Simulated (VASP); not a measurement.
# MoS2 in VASP: single point with r2SCAN

Aim: the single point of MoS2 with r2SCAN.

Program: VASP 6.6.1. These are calculated values, not measurements. Logs are shortened: lines on timing, memory, paths and dates and some standing lists are left out, and cuts for length are marked.

### Step 1. The cell of the first run

The cell holds a slab with vacuum, 3 atoms: a = 3.182 Å, b = 3.182 Å, c = 24.660 Å, α = 90.00°, β = 90.00°, γ = 120.00°.

### Step 2. Single point, r2SCAN

POSCAR

```
MoS2
1.0
    3.1824268291      0.0000000000      0.0000000000
   -1.5912134145      2.7560624797      0.0000000000
    0.0000000000      0.0000000000     24.6600000000
S Mo
2 1
Direct
    0.6666666667      0.3333333333      0.3023129129
    0.6666666667      0.3333333333      0.4282643605
    0.3333333333      0.6666666667      0.3652892693
```

INCAR.step1

```
SYSTEM = MoS2
PREC = Accurate
ENCUT = 440
ISMEAR = 0
SIGMA = 0.04
LREAL = .False.
LASPH = .True.
NELM = 120
LDIPOL = .True.
IDIPOL = 3
DIPOL = 0.5 0.5 0.365
NBANDS = 20
GGA = PE
ALGO = Normal
EDIFF = 1E-5
LWAVE = .True.
LCHARG = .False.
GGA_COMPAT = .False.
NELMDL = -8
```

INCAR.step2

```
SYSTEM = MoS2
PREC = Accurate
ENCUT = 440
EDIFF = 1E-6
ISMEAR = 0
SIGMA = 0.04
LREAL = .False.
LASPH = .True.
NELM = 120
ALGO = Normal
ISIF = 2
LWAVE = .False.
LCHARG = .True.
LDIPOL = .True.
IDIPOL = 3
DIPOL = 0.5 0.5 0.365
METAGGA = R2SCAN
LMIXTAU = .True.
LELF = .True.
LVHAR = .True.
LVACPOTAV = .True.
NBANDS = 20
ISTART = 1
GGA_COMPAT = .False.
```

KPOINTS

```
Automatic mesh
0
Gamma
  12 12 1
  0 0 0
```

Potentials or basis: VASP PAW PBE potentials, release 64 (S, Mo_sv).

Run with:

```bash
$ cat potpaw_PBE.64/S/POTCAR potpaw_PBE.64/Mo_sv/POTCAR > POTCAR
$ cp INCAR.step1 INCAR
$ mpirun -np 1 vasp_std > vasp.out
$ cp INCAR.step2 INCAR
$ mpirun -np 1 vasp_std > vasp.out
```

OUTCAR:

```text
SYSTEM = MoS2
   PREC = Accurate
   ENCUT = 440
   EDIFF = 1E-6
   ISMEAR = 0
   LREAL = .False.
   LASPH = .True.
   NELM = 120
   ISIF = 2
   METAGGA = R2SCAN
   ISTART = 1

 ion  position               nearest neighbor table
   1  0.667  0.333  0.302-   3 2.41   3 2.41   3 2.41
   2  0.667  0.333  0.428-   3 2.41   3 2.41   3 2.41
   3  0.333  0.667  0.365-   2 2.41   2 2.41   2 2.41   1 2.41   1 2.41   1 2.41

  LATTYP: Found a hexagonal cell.
 ALAT       =     3.1824268291
 C/A-ratio  =     7.7488034523

  Lattice vectors:

 A1 = (   3.1824268291,   0.0000000000,   0.0000000000)
 A2 = (  -1.5912134145,   2.7560624797,   0.0000000000)
 A3 = (   0.0000000000,   0.0000000000,  24.6600000000)

Analysis of symmetry for initial positions (statically):
=====================================================================
 Subroutine PRICEL returns:
 Original cell was already a primitive cell.

 Routine SETGRP: Setting up the symmetry group for a
 hexagonal supercell.

 Subroutine GETGRP returns: Found 12 space group operations
 (whereof  6 operations were pure point group operations)
 out of a pool of 24 trial point group operations.

The static configuration has the point symmetry C_3v.
 The point group associated with its full space group is D_3h.

Analysis of symmetry for dynamics (positions and initial velocities):
=====================================================================
 Subroutine PRICEL returns:
 Original cell was already a primitive cell.

 Routine SETGRP: Setting up the symmetry group for a
 hexagonal supercell.

 Subroutine GETGRP returns: Found 12 space group operations
 (whereof  6 operations were pure point group operations)
 out of a pool of 24 trial point group operations.

The dynamic configuration has the point symmetry C_3v.
 The point group associated with its full space group is D_3h.

 Subroutine INISYM returns: Found 12 space group operations
 (whereof  6 operations are pure point group operations),
 and found     1 'primitive' translations

----------------------------------------------------------------------------------------

                                     Primitive cell

  volume of cell :     216.2921

  direct lattice vectors                    reciprocal lattice vectors
     3.182426829  0.000000000  0.000000000     0.314225606  0.181418238  0.000000000
    -1.591213415  2.756062480  0.000000000     0.000000000  0.362836477  0.000000000
     0.000000000  0.000000000 24.660000000     0.000000000  0.000000000  0.040551500

  length of vectors
     3.182426829  3.182426829 24.660000000     0.362836477  0.362836477  0.040551500

  position of ions in fractional coordinates (direct lattice)
     0.666666667  0.333333333  0.302312913
     0.666666667  0.333333333  0.428264361
     0.333333333  0.666666667  0.365289269

  ion indices of the primitive-cell ions
   primitive index   ion index
                 1           1
                 2           2
                 3           3

----------------------------------------------------------------------------------------

 KPOINTS: Automatic mesh

Automatic generation of k-mesh.
 Grid dimensions read from file:
 generate k-points for:   12   12    1

 Generating k-lattice:

  Cartesian coordinates                     Fractional coordinates (reciprocal lattice)
     0.026185467  0.015118187  0.000000000     0.083333333  0.000000000  0.000000000
     0.000000000  0.030236373  0.000000000     0.000000000  0.083333333  0.000000000
     0.000000000  0.000000000  0.040551500     0.000000000  0.000000000  1.000000000

  Length of vectors
     0.030236373  0.030236373  0.040551500

  Shift w.r.t. Gamma in fractional coordinates (k-lattice)
     0.000000000  0.000000000  0.000000000

 Subroutine IBZKPT returns following result:
 ===========================================

 Found     19 irreducible k-points:

 Following reciprocal coordinates:
            Coordinates               Weight
  0.000000  0.000000  0.000000      1.000000
  0.083333  0.000000  0.000000      6.000000
  0.166667  0.000000  0.000000      6.000000
  0.250000  0.000000  0.000000      6.000000
  0.333333  0.000000  0.000000      6.000000
  0.416667  0.000000  0.000000      6.000000
[... 11 lines left out ...]
  0.333333  0.250000  0.000000     12.000000
  0.333333  0.333333  0.000000      2.000000
   k-points           NKPTS =     19   k-points in BZ     NKDIM =     19   number of bands    NBANDS=     20
   number of dos      NEDOS =    301   number of ions     NIONS =      3
   total plane-waves  NPLWV = 103680
   dimension x,y,z NGX =    24 NGY =   24 NGZ =  180
   dimension x,y,z NGXF=    48 NGYF=   48 NGZF=  360
   ions per type =               2   1
   NGX,Y,Z   is equivalent  to a cutoff of  12.54, 12.54, 12.13 a.u.
   NGXF,Y,Z  is equivalent  to a cutoff of  25.07, 25.07, 24.27 a.u.
 SYSTEM =  MoS2
   PREC   = accura    normal or accurate (medium, high low for compatibility)
   ISTART =      1    job   : 0-new  1-cont  2-samecut
   ICHARG =      0    charge: 1-file 2-atom 10-const
   ISPIN  =      1    spin polarized calculation?
   LNONCOLLINEAR =      F non collinear calculations
   LSORBIT =      F    spin-orbit coupling
   LASPH  =      T    aspherical Exc in radial PAW
   ENCUT  =  440.0 eV  32.34 Ry    5.69 a.u.   5.44  5.44 42.18*2*pi/ulx,y,z
   NELM   =    120;   NELMIN=  2; NELMDL=  0     # of ELM steps
   EDIFF  = 0.1E-05   stopping-criterion for ELM
   LREAL  =      F    real-space projection
   EDIFFG = 0.1E-04   stopping-criterion for IOM
   NSW    =      0    number of steps for IOM
   IBRION =     -1    ionic relax: 0-MD 1-quasi-New 2-CG
   NFREE  =      0    steps in history (QN), initial steepest desc. (CG)
   ISIF   =      2    stress and relaxation
   ISYM   =      2    0-nonsym 1-usesym 2-fastsym
   POTIM  = 0.5000    time-step for ionic-motion
   TEBEG  =    0.0;   TEEND  =   0.0 temperature during run
   PSTRESS=    0.0 pullay stress
   NELECT =      26.0000    total number of electrons
   NUPDOWN=      -1.0000    fix difference up-down
   EMIN   =  10.00;   EMAX   =-10.00  energy-range for DOS
   EFERMI =   0.00;   METHOD = LEGACY
   ISMEAR =     0;   SIGMA  =   0.04  broadening in eV -4-tet -1-fermi 0-gaus
   EFERMI_NEDOS =   21; number of points for ismear=-14 and -15
   IALGO  =     38    algorithm
   IMIX   =      4    mixing-type and parameters
     AMIX     =   0.40;   BMIX     =  1.00
     AMIX_MAG =   1.60;   BMIX_MAG =  1.00
  volume/ion in A,a.u.               =      72.10       486.54
  Fermi-wavevector in a.u.,A,eV,Ry     =   0.807952  1.526809  8.881707  0.652787
  Thomas-Fermi vector in A             =   1.916667
   LORBIT       =      0    0 simple, 1 ext, 2 COOP (PROOUT), +10 PAW based schemes
   METAGGA = R2SCAN    functional components
   LHFCALC =     F    Hartree Fock is set to
   AEXX    =    0.0000 exact exchange contribution
   IVDW    =     0    specifies the selected vdW correction
   LEPSILON=     F    determine dielectric tensor
   LRPA    =     F    only Hartree local field effects (RPA)
 non-spin polarized calculation
 Gauss-broadening in eV      SIGMA  =   0.04
  energy-cutoff  :      440.00
  volume of cell :      216.29
 maximum number of plane-waves:      4633
 NGX is ok and might be reduce to    24
   NGX = 11   NGY = 11   NGZ = 85

 number of electron      26.0000000 magnetization

 dipolmoment           0.000000      0.000000      0.000212 electrons x Angstroem

 Free energy of the ion-electron system (eV)
  ---------------------------------------------------
  ext. energy  EPLUGINS =         0.00000000
  ---------------------------------------------------
  free energy    TOTEN  =       -45.00026156 eV

  energy without entropy =      -45.00026156  energy(sigma->0) =      -45.00026156

 E-fermi :  -2.6191     XC(G=0):  -3.1238

 val. band max:       -2.9109369080   @ k =   0.0000   0.0000   0.0000
 cond. band min:      -1.2092803842   @ k =   0.3333   0.3333   0.0000
 fundamental gap:      1.7016565238
 Fermi energy:        -2.6190716209

 k-point     1 :       0.0000    0.0000    0.0000
  band No.  band energies     occupation
      1     -65.7666      2.00000
      2     -39.1802      2.00000
      3     -38.9701      2.00000
      4     -38.9701      2.00000
      5     -17.7463      2.00000
      6     -16.3450      2.00000
[... 12 lines left out ...]
     19       3.2253      0.00000
     20       3.4785      0.00000

 k-point     2 :       0.0833    0.0000    0.0000
  band No.  band energies     occupation
      1     -65.7638      2.00000
      2     -39.1746      2.00000
      3     -38.9977      2.00000
      4     -38.9763      2.00000
      5     -17.6394      2.00000
      6     -16.3033      2.00000
[... 12 lines left out ...]
     19       3.3619      0.00000
     20       3.6553      0.00000

 k-point     3 :       0.1667    0.0000    0.0000
  band No.  band energies     occupation
      1     -65.7562      2.00000
      2     -39.1595      2.00000
      3     -39.0723      2.00000
      4     -38.9933      2.00000
      5     -17.3356      2.00000
      6     -16.1850      2.00000
[... 12 lines left out ...]
     19       3.7651      0.00000
     20       4.0747      0.00000

 k-point     4 :       0.2500    0.0000    0.0000
  band No.  band energies     occupation
      1     -65.7458      2.00000
      2     -39.1730      2.00000
      3     -39.1387      2.00000
      4     -39.0164      2.00000
      5     -16.8873      2.00000
      6     -16.0120      2.00000
[... 12 lines left out ...]
     19       4.4091      0.00000
     20       4.7071      0.00000

 k-point     5 :       0.3333    0.0000    0.0000
  band No.  band energies     occupation
      1     -65.7354      2.00000
      2     -39.2722      2.00000
      3     -39.1179      2.00000
      4     -39.0394      2.00000
      5     -16.3867      2.00000
      6     -15.8232      2.00000
[... 12 lines left out ...]
     19       5.1566      0.00000
     20       5.4744      0.00000

 k-point     6 :       0.4167    0.0000    0.0000
  band No.  band energies     occupation
      1     -65.7277      2.00000
      2     -39.3439      2.00000
      3     -39.1026      2.00000
      4     -39.0562      2.00000
      5     -15.9728      2.00000
      6     -15.6726      2.00000
[... 12 lines left out ...]
     19       5.4308      0.00000
     20       5.6860      0.00000

 k-point     7 :       0.5000    0.0000    0.0000
  band No.  band energies     occupation
      1     -65.7249      2.00000
      2     -39.3699      2.00000
      3     -39.0970      2.00000
      4     -39.0623      2.00000
      5     -15.8077      2.00000
      6     -15.6143      2.00000
[... 12 lines left out ...]
     19       5.5141      0.00000
     20       5.9826      0.00000
[... 162 lines left out ...]
 k-point    15 :       0.3333    0.1667    0.0000
  band No.  band energies     occupation
      1     -65.7249      2.00000
      2     -39.3201      2.00000
      3     -39.1143      2.00000
      4     -39.0971      2.00000
      5     -15.8276      2.00000
      6     -15.5967      2.00000
[... 12 lines left out ...]
     19       6.3176      0.00000
     20       6.3531      0.00000

 k-point    16 :       0.4167    0.1667    0.0000
  band No.  band energies     occupation
      1     -65.7225      2.00000
      2     -39.3374      2.00000
      3     -39.1251      2.00000
      4     -39.0922      2.00000
      5     -15.6833      2.00000
      6     -15.5409      2.00000
[... 12 lines left out ...]
     19       6.7313      0.00000
     20       6.8523      0.00000

 k-point    17 :       0.2500    0.2500    0.0000
  band No.  band energies     occupation
      1     -65.7249      2.00000
      2     -39.2965      2.00000
      3     -39.1386      2.00000
      4     -39.0971      2.00000
      5     -15.8342      2.00000
      6     -15.5908      2.00000
[... 12 lines left out ...]
     19       5.9644      0.00000
     20       6.3898      0.00000

 k-point    18 :       0.3333    0.2500    0.0000
  band No.  band energies     occupation
      1     -65.7211      2.00000
      2     -39.3016      2.00000
      3     -39.1784      2.00000
      4     -39.0894      2.00000
      5     -15.6115      2.00000
      6     -15.4962      2.00000
[... 12 lines left out ...]
     19       5.7815      0.00000
     20       7.0171      0.00000

 k-point    19 :       0.3333    0.3333    0.0000
  band No.  band energies     occupation
      1     -65.7197      2.00000
      2     -39.2720      2.00000
      3     -39.2246      2.00000
      4     -39.0866      2.00000
      5     -15.5311      2.00000
      6     -15.4564      2.00000
[... 12 lines left out ...]
     19       5.2148      0.00000
     20       7.3279      0.00000

------------------------ aborting loop because EDIFF is reached ----------------------------------------

  FORCE on cell =-STRESS in cart. coord.  units (eV):
  Direction    XX          YY          ZZ          XY          YZ          ZX
  --------------------------------------------------------------------------------------
  -------------------------------------------------------------------------------------
  Total        0.0188170      0.0188170     -0.0536203      0.0000000      0.0000000      0.0000000
  in kB        0.1393861      0.1393861     -0.3971906      0.0000000      0.0000000      0.0000000
  external PRESSURE =      -0.0394728 kB  Pullay stress =       0.0000000 kB

 VOLUME and BASIS-vectors are now :
 -----------------------------------------------------------------------------
  energy-cutoff  :      440.00
  volume of cell :      216.29
      direct lattice vectors                 reciprocal lattice vectors
     3.182426829  0.000000000  0.000000000     0.314225606  0.181418238  0.000000000
    -1.591213415  2.756062480  0.000000000     0.000000000  0.362836477  0.000000000
     0.000000000  0.000000000 24.660000000     0.000000000  0.000000000  0.040551500

 POSITION                                       TOTAL-FORCE (eV/Angst)
 -----------------------------------------------------------------------------------
      1.59121      0.91869      7.45504         0.000000     -0.000000     -0.000436
      1.59121      0.91869     10.56100         0.000000     -0.000000      0.000436
     -0.00000      1.83737      9.00803        -0.000000      0.000000     -0.000000
 -----------------------------------------------------------------------------------
    total drift:                               -0.000000     -0.000000      0.031204

  FREE ENERGIE OF THE ION-ELECTRON SYSTEM (eV)
  ---------------------------------------------------
  free  energy   TOTEN  =       -45.0002615575 eV

  energy  without entropy=      -45.0002615575  energy(sigma->0) =      -45.00026156

 vacuum level on the upper side and lower side of the slab         3.181         3.177
```

Wall time 13 min (1 thread of AMD EPYC 7R13, shared host); peak memory 0.34 GiB.

What came out:

| Item | Value |
| --- | --- |
| Free energy | -45.0003 eV |
| Band gap on the k mesh | 1.70 eV (least direct gap 1.78 eV) |

Caveat: the PAW data sets were made with another functional, which shifts forces and pressure a little.
